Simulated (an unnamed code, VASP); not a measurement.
# SrTi2O4: VASP beside the unnamed code

File INCAR:

```
SYSTEM = SrTi2O4
PREC     = Accurate       ! precision mode
ENCUT    = 1340           ! plane-wave cutoff, eV
EDIFF    = 1E-7           ! SCF threshold, eV
ISMEAR   = 0              ! smearing method
SIGMA    = 0.15           ! smearing width, eV
LREAL    = .False.        ! projectors in reciprocal space
LASPH    = .True.         ! aspherical terms in the spheres
NELM     = 200            ! most SCF steps
ALGO     = Normal         ! electronic algorithm
ISIF     = 3              ! what is computed and relaxed
LWAVE    = .False.        ! write WAVECAR
LCHARG   = .False.        ! write CHGCAR
ISPIN    = 2              ! spin polarisation
MAGMOM   = 0 1 1 0 0 0 0  ! initial moments
LORBIT   = 11             ! projections on sites
LMAXMIX  = 4              ! l up to which the mixer works
GGA      = PE             ! functional
IBRION   = 2              ! ionic algorithm
NSW      = 36             ! ionic steps
EDIFFG   = -0.08          ! ionic threshold
GGA_COMPAT= .False.      
NELMIN   = 4
```

Contents of KPOINTS:

```
Automatic mesh
0
Gamma
  3 3 3
  0 0 0
```

Contents of POSCAR:

```
SrTi2O4
1.0
    0.0000000000      3.7056213600      3.7056213600
    3.7056213600      0.0000000000      3.7056213600
    3.7056213600      3.7056213600      0.0000000000
Sr Ti O
1 2 4
Direct
    0.0000000000      0.0000000000      0.0000000000
    0.7500000000      0.7500000000      0.7500000000
    0.2500000000      0.2500000000      0.2500000000
    0.4015674400      0.4015674400      0.4015674400
    0.4015674400      0.4015674400      0.7952976900
    0.4015674400      0.7952976900      0.4015674400
    0.7952976900      0.4015674400      0.4015674400
```

Input for the unnamed code:

```yaml
crystal:
  lattice:
    - [0.0, 3.70562136, 3.70562136]
    - [3.70562136, 0.0, 3.70562136]
    - [3.70562136, 3.70562136, 0.0]
  atoms:
    - { symbol: Sr, position: [0.0, 0.0, 0.0] }
    - { symbol: Ti, position: [0.75, 0.75, 0.75], spin: 1.0 }
    - { symbol: Ti, position: [0.25, 0.25, 0.25], spin: 1.0 }
    - { symbol: O, position: [0.40156744, 0.40156744, 0.40156744] }
    - { symbol: O, position: [0.40156744, 0.40156744, 0.79529769] }
    - { symbol: O, position: [0.40156744, 0.79529769, 0.40156744] }
    - { symbol: O, position: [0.79529769, 0.40156744, 0.40156744] }
basis:
  ecutwfc: 420
kpoints:
  mp_grid: { grid: [3, 3, 3] }
hamiltonian:
  xc: pbe
scf:
  occupations: { method: gaussian, width: 0.15 }
  lower_state_search: "off"
output:
  forces: true
  stress: true
  eigenvalues: true
  populations: true
magnetization:
  spin_polarized: true
relax:
  adjacent_minimum: "off"
  f_tol: 0.08
  max_steps: 16
  cell: { stress_tol: 0.8 }
```

Alike in both runs: task relaxation of cell and atoms; functional PBE; k mesh 3 × 3 × 3; occupations gaussian, width 0.15 eV; collinear spin.

|  | VASP | unnamed code |
| --- | --- | --- |
| version | VASP 6.6.1 | unnamed code |
| potentials or method | VASP PAW PBE potentials, release 64 (Sr_sv, Ti_sv, O_h) | scalar-relativistic, plane waves, PAW |
| plane-wave cutoff (eV) | 1340 | 420 |
| valence electrons in the cell | 58 | 58 |

|  | VASP | unnamed code | unnamed code less VASP |
| --- | --- | --- | --- |
| gap on the k mesh at the Fermi level, each at its own relaxed structure (eV) | none | none | - |
| net moment per atom (μB) | 0.29 | 0.29 | 0.000 |
| size of the moment on the site where the two differ most (μB) | 1.80 | 1.94 | +0.139 |
| relaxed volume (Å³/atom) | 16.24 | 16.08 | -0.161 |
| relaxed length of the cell vector where the two differ most in proportion (Å) | 5.438 | 5.420 | -0.0180 |

Site moments also hang on the region over which each program counts them. A gap of «none» marks a metal or a gap that the smearing closes.

The k mesh is coarse, so the values compare programs but aren't converged.

Time and hardware:

- unnamed code: 12 s of wall time on 1 thread of an Intel Xeon 6975P-C (Granite Rapids), started by `dft run input.yaml --threads 1 --pin off --max-ram 2560MiB --backend cpu --events-out ev --progress --plain --runs-dir out`.

Each run was timed once on a host shared with other jobs, which can slow it. The unnamed code's time covers its whole relaxation, of 5 steps. The unnamed code was a development build.
